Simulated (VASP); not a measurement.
Runs of VASP 6.6.1 on Al. The structure is that of space group Pm-3m (No. 221), or close to it. The cells are those of the table. This isn't the form of Al at room conditions, which is fcc.

```csv
task,level,cell,cutoff (eV),screening parameter,gap on the mesh (eV),pressure (GPa)
single point,HSE06,"a = 2.722 Å, 1 atom",400,0.2079 1/Å,none,-0.9
single point,HSE06,"a = 2.710 Å, 1 atom",400,0.2079 1/Å,none,(a)
relaxation of cell and atoms,HSE06,"relaxed from a = 2.722 Å, 1 atom",500,0.2079 1/Å,none,0.1
single point,r2SCAN0,"a = 2.722 Å, 1 atom",440,-,none,-1.8
```

Alike in all rows: potentials or basis VASP PAW PBE potentials, release 64 (Al); no spin polarisation; k mesh 5 × 5 × 5; smearing fermi-dirac 0.05 eV.

Q: Estimate the missing entries.

A: (a) -0.1.

Caveats: all runs use coarse meshes; the PAW data sets were made with another functional, which shifts forces and pressure a little.

A gap of «none» marks levels without a gap at the run's occupations.

Wall times: HSE06 single point (2 runs), 16 to 21 s each; HSE06 cell relaxation, 34 s; r2SCAN0 single point, 41 s. They ran on one MPI rank of various Intel Xeon processors. Launch command: `mpirun -np 1 vasp_std > vasp.out`. This isn't a like-for-like benchmark. The hosts were shared with other jobs, which can slow a run.
